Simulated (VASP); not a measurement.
# InP (F-43m) in VASP: vibrations by perturbation theory with PBE

Aim: the vibrations by perturbation theory of InP with PBE.

All numbers are computed with VASP 6.6.1; they aren't measurements. Logs are shortened: lines on timing, memory, paths and dates and some standing lists are left out, and cuts for length are marked.

### Step 1. The cell of the first run

Symmetry: F-43m, No. 216, cubic system. Conventional cell: a = 5.960 Å, b = 5.960 Å, c = 5.960 Å, α = 90.00°, β = 90.00°, γ = 90.00°. Within 3.4 Å of In (site symmetry -43m) lie 4 P at 2.58 Å. Within 3.4 Å of P (site symmetry -43m) lie 4 In at 2.58 Å.

### Step 2. Vibrations by perturbation theory, PBE

The input, INCAR:

```
SYSTEM = InP
ALGO = Normal
EDIFF = 1E-8
ENCUT = 500
GGA = PE
GGA_COMPAT = .False.
IBRION = 8
ISIF = 2
ISMEAR = 0
LASPH = .True.
LCHARG = .True.
LEPSILON = .True.
LREAL = .False.
LWAVE = .False.
NBANDS = 16
NELM = 120
NSW = 1
PREC = Accurate
SIGMA = 0.01
```

The input, KPOINTS:

```
k-points
0
Gamma
  8 8 8
  0 0 0
```

The input, POSCAR:

```
InP
1.0
    0.0000000000      2.9798940532      2.9798940532
    2.9798940532      0.0000000000      2.9798940532
    2.9798940532      2.9798940532      0.0000000000
In P
1 1
Direct
    0.0000000000      0.0000000000      0.0000000000
    0.7500000000      0.7500000000      0.7500000000
```

Potentials or basis: VASP PAW PBE potentials, release 64 (In_d, P).

The run is started by

```
> cat potpaw_PBE.64/In_d/POTCAR potpaw_PBE.64/P/POTCAR > POTCAR
> mpirun -np 1 vasp_std > vasp.out
```

OUTCAR:

```text
SYSTEM = InP
   EDIFF = 1E-8
   ENCUT = 500
   GGA = PE
   IBRION = 8
   ISIF = 2
   ISMEAR = 0
   LASPH = .True.
   LEPSILON = .True.
   LREAL = .False.
   NELM = 120
   NSW = 1
   PREC = Accurate

 ion  position               nearest neighbor table
   1  0.000  0.000  0.000-   2 2.58   2 2.58   2 2.58   2 2.58
   2  0.750  0.750  0.750-   1 2.58   1 2.58   1 2.58   1 2.58

  LATTYP: Found a face centered cubic cell.
 ALAT       =     5.9597881064

  Lattice vectors:

 A1 = (   0.0000000000,   2.9798940532,   2.9798940532)
 A2 = (   2.9798940532,   0.0000000000,   2.9798940532)
 A3 = (   2.9798940532,   2.9798940532,   0.0000000000)

Analysis of symmetry for initial positions (statically):
=====================================================================
 Subroutine PRICEL returns:
 Original cell was already a primitive cell.

 Routine SETGRP: Setting up the symmetry group for a
 face centered cubic supercell.

 Subroutine GETGRP returns: Found 24 space group operations
 (whereof 24 operations were pure point group operations)
 out of a pool of 48 trial point group operations.

The static configuration has the point symmetry T_d .

Analysis of symmetry for dynamics (positions and initial velocities):
=====================================================================
 Subroutine PRICEL returns:
 Original cell was already a primitive cell.

 Routine SETGRP: Setting up the symmetry group for a
 face centered cubic supercell.

 Subroutine GETGRP returns: Found 24 space group operations
 (whereof 24 operations were pure point group operations)
 out of a pool of 48 trial point group operations.

The dynamic configuration has the point symmetry T_d .

 Subroutine INISYM returns: Found 24 space group operations
 (whereof 24 operations are pure point group operations),
 and found     1 'primitive' translations

----------------------------------------------------------------------------------------

                                     Primitive cell

  volume of cell :      52.9215

  direct lattice vectors                    reciprocal lattice vectors
     0.000000000  2.979894053  2.979894053    -0.167791200  0.167791200  0.167791200
     2.979894053  0.000000000  2.979894053     0.167791200 -0.167791200  0.167791200
     2.979894053  2.979894053  0.000000000     0.167791200  0.167791200 -0.167791200

  length of vectors
     4.214206584  4.214206584  4.214206584     0.290622884  0.290622884  0.290622884

  position of ions in fractional coordinates (direct lattice)
     0.000000000  0.000000000  0.000000000
     0.750000000  0.750000000  0.750000000

  ion indices of the primitive-cell ions
   primitive index   ion index
                 1           1
                 2           2

----------------------------------------------------------------------------------------

 KPOINTS: k-points

Automatic generation of k-mesh.
 Grid dimensions read from file:
 generate k-points for:    8    8    8

 Generating k-lattice:

  Cartesian coordinates                     Fractional coordinates (reciprocal lattice)
    -0.020973900  0.020973900  0.020973900     0.125000000  0.000000000  0.000000000
     0.020973900 -0.020973900  0.020973900     0.000000000  0.125000000  0.000000000
     0.020973900  0.020973900 -0.020973900     0.000000000  0.000000000  0.125000000

  Length of vectors
     0.036327861  0.036327861  0.036327861

  Shift w.r.t. Gamma in fractional coordinates (k-lattice)
     0.000000000  0.000000000  0.000000000

 Subroutine IBZKPT returns following result:
 ===========================================

 Found     29 irreducible k-points:

 Following reciprocal coordinates:
            Coordinates               Weight
[... 560 lines left out ...]
  energy-cutoff  :      500.00
  volume of cell :       52.92
      direct lattice vectors                 reciprocal lattice vectors
     0.000000000  2.979894053  2.979894053    -0.167791200  0.167791200  0.167791200
     2.979894053  0.000000000  2.979894053     0.167791200 -0.167791200  0.167791200
     2.979894053  2.979894053  0.000000000     0.167791200  0.167791200 -0.167791200

 POSITION                                       TOTAL-FORCE (eV/Angst)
 -----------------------------------------------------------------------------------
      0.00000      0.00000      0.00000         0.000000      0.000000      0.000000
      4.46984      4.46984      4.46984        -0.000000     -0.000000     -0.000000
 -----------------------------------------------------------------------------------
    total drift:                                0.000000      0.000000      0.000000

  FREE ENERGIE OF THE ION-ELECTRON SYSTEM (eV)
  ---------------------------------------------------
  free  energy   TOTEN  =        -8.4062513383 eV

  energy  without entropy=       -8.4062513383  energy(sigma->0) =       -8.40625134

 HEAD OF MICROSCOPIC STATIC DIELECTRIC TENSOR (INDEPENDENT PARTICLE, excluding Hartree and local field effects)
 ------------------------------------------------------
          26.561883    -0.000000    -0.000000
          -0.000000    26.561883    -0.000000
          -0.000000    -0.000000    26.561883
 ------------------------------------------------------

 Free energy of the ion-electron system (eV)
  ---------------------------------------------------
  ---------------------------------------------------
  free energy    TOTEN  =        -3.86586226 eV

  energy without entropy =       -3.86586226

------------------------ aborting loop because EDIFF is reached ----------------------------------------

--------------------------------------- Ionic step        2  -------------------------------------------

------------------------ aborting loop because EDIFF is reached ----------------------------------------

--------------------------------------- Ionic step        3  -------------------------------------------

------------------------ aborting loop because EDIFF is reached ----------------------------------------

 PIEZOELECTRIC TENSOR FIELD DIRECTION 3  (e Angst)
 -----------------------------------------------------------------------------
    -0.00061  3.26242  0.00000           (  0.00000  0.02810  0.00000)
     3.26242 -0.00061  0.00000           (  0.02810  0.00000  0.00000)
     0.00000  0.00000 -0.00100           (  0.00000  0.00000 -0.00000)

 PIEZOELECTRIC TENSOR FIELD DIRECTION 3  (C/m^2)
 -----------------------------------------------------------------------------
    -0.00018  0.98768  0.00000
     0.98768 -0.00018  0.00000
     0.00000  0.00000 -0.00030

--------------------------------------- Ionic step        4  -------------------------------------------

------------------------ aborting loop because EDIFF is reached ----------------------------------------

[... ionic steps 5 to 6 ...]

--------------------------------------- Ionic step        7  -------------------------------------------

 Free energy of the ion-electron system (eV)
  ---------------------------------------------------
  ---------------------------------------------------
  free energy    TOTEN  =        -0.04923257 eV

  energy without entropy =       -0.04923257

------------------------ aborting loop because EDIFF is reached ----------------------------------------

 INTERNAL STRAIN TENSOR  FOR ION    2  DIRECTION 1   (eV/Angst):
 -----------------------------------------------------------------------------
    -0.01062  0.00000  0.00000
     0.00000  0.00708  6.49691
     0.00000  6.49691  0.00708

 MACROSCOPIC STATIC DIELECTRIC TENSOR (including local field effects in DFT)
 ------------------------------------------------------
          26.245830    -0.000000     0.000000
          -0.000000    26.245830    -0.000000
           0.000000    -0.000000    26.245830
 ------------------------------------------------------

 PIEZOELECTRIC TENSOR (including local field effects)  for field in x, y, z        (e  Angst)
          XX          YY          ZZ          XY          YZ          ZX
  --------------------------------------------------------------------------------
  x     0.00000     0.00000     0.00000     0.00000     3.27121     0.00000
  y     0.00000     0.00000     0.00000    -0.00000     0.00000     3.27121
  z     0.00000     0.00000     0.00000     3.27121    -0.00000     0.00000

 PIEZOELECTRIC TENSOR (including local field effects)  for field in x, y, z        (C/m^2)
          XX          YY          ZZ          XY          YZ          ZX
  --------------------------------------------------------------------------------
  x     0.00000     0.00000     0.00000     0.00000     0.99035     0.00000
  y     0.00000     0.00000     0.00000    -0.00000     0.00000     0.99035
  z     0.00000     0.00000     0.00000     0.99035    -0.00000     0.00000

 BORN EFFECTIVE CHARGES (including local field effects) (in |e|, cummulative output)
 ---------------------------------------------------------------------------------
 ion    1
    1     2.78895    -0.00000     0.00000
    2     0.00000     2.78895     0.00000
    3     0.00000     0.00000     2.78895
 ion    2
    1    -2.78895     0.00000    -0.00000
    2    -0.00000    -2.78895    -0.00000
    3     0.00000     0.00000    -2.78895

 INTERNAL STRAIN TENSOR FOR ION    2 for displacements in x,y,z  (eV/Angst):
          X           Y           Z          XY          YZ          ZX
  --------------------------------------------------------------------------------
  x    -0.00000     0.00000     0.00000     0.00000     6.49691     0.00000
  y     0.00000     0.00000     0.00000     0.00000     0.00000     6.49691
  z     0.00000     0.00000    -0.00000     6.49691     0.00000     0.00000

 SECOND DERIVATIVES (NOT SYMMETRIZED)
 ------------------------------------
               1X          1Y          1Z          2X          2Y          2Z
  1X    -7.214115    0.000000    0.000000    7.214115    0.000000    0.000000
  1Y     0.000000   -7.214115    0.000000    0.000000    7.214115    0.000000
  1Z     0.000000    0.000000   -7.214115    0.000000    0.000000    7.214115
  2X     7.189188    0.000000    0.000000   -7.189188    0.000000    0.000000
  2Y     0.000000    7.189188    0.000000    0.000000   -7.189188    0.000000
  2Z     0.000000    0.000000    7.189188    0.000000    0.000000   -7.189188

 Eigenvectors and eigenvalues of the dynamical matrix
 ----------------------------------------------------

   1 f  =    8.490105 THz    53.344902 2PiTHz  283.199414 cm-1    35.112236 meV
             X         Y         Z           dx          dy          dz
      0.000000  0.000000  0.000000     0.461552   -0.000000    0.000000
      4.469841  4.469841  4.469841    -0.887113   -0.000000    0.000000
[... 21 lines left out ...]
   6 f/i=    0.006016 THz     0.037801 2PiTHz    0.200680 cm-1     0.024881 meV
             X         Y         Z           dx          dy          dz
      0.000000  0.000000  0.000000     0.145680   -0.682295   -0.547924
      4.469841  4.469841  4.469841     0.075795   -0.354988   -0.285077

--------------------------------------------------------------------------------------------------------

 MACROSCOPIC STATIC DIELECTRIC TENSOR IONIC CONTRIBUTION
 ------------------------------------------------------
           3.693024    -0.000000    -0.000000
          -0.000000     3.693024    -0.000000
          -0.000000    -0.000000     3.693024
 ------------------------------------------------------

 ELASTIC MODULI CONTR FROM IONIC RELAXATION (kBar)
 Direction    XX          YY          ZZ          XY          YZ          ZX
 --------------------------------------------------------------------------------
 XX          -0.0000      0.0000     -0.0000     -0.0000      0.0000      0.0000
 YY           0.0000     -0.0000     -0.0000      0.0000     -0.0000     -0.0000
 ZZ          -0.0000     -0.0000     -0.0000      0.0000      0.0000      0.0000
 XY          -0.0000      0.0000      0.0000   -174.4054      0.0000      0.0000
 YZ           0.0000     -0.0000      0.0000      0.0000   -174.4054      0.0000
 ZX           0.0000     -0.0000      0.0000      0.0000      0.0000   -174.4054
 --------------------------------------------------------------------------------

 PIEZOELECTRIC TENSOR IONIC CONTR  for field in x, y, z        (C/m^2)
          XX          YY          ZZ          XY          YZ          ZX
  --------------------------------------------------------------------------------
  x     0.00000    -0.00000     0.00000     0.00000    -0.75517     0.00000
  y     0.00000    -0.00000     0.00000     0.00000     0.00000    -0.75517
  z    -0.00000     0.00000     0.00000    -0.75517     0.00000     0.00000
```

Run time: 9.2 min. Hardware: 1 thread of Intel Xeon 8481C, shared host; peak memory 0.34 GiB.

Results:

* Electronic dielectric tensor (diagonal): 26.25
* Born charges (mean of the diagonal): In +2.79; P -2.79 e
* Highest phonon frequency at Γ, LO-TO splitting left out: 283 cm⁻¹

Phonon frequencies in cm⁻¹ (negative: imaginary):
| q point | frequencies |
| --- | --- |
| (0.000, 0.000, 0.000) | 0 0 0 283 283 283 |

Electronic dielectric tensor:
```
26.25  0.00  0.00
 0.00 26.25  0.00
 0.00  0.00 26.25
```

Born effective charge tensors (e):
atom 1, In
```
2.79 0.00 0.00
0.00 2.79 0.00
0.00 0.00 2.79
```
atom 2, P
```
-2.79  0.00  0.00
 0.00 -2.79  0.00
 0.00  0.00 -2.79
```

Caveat: spin-orbit coupling is left out, which moves the levels of the heavy elements.
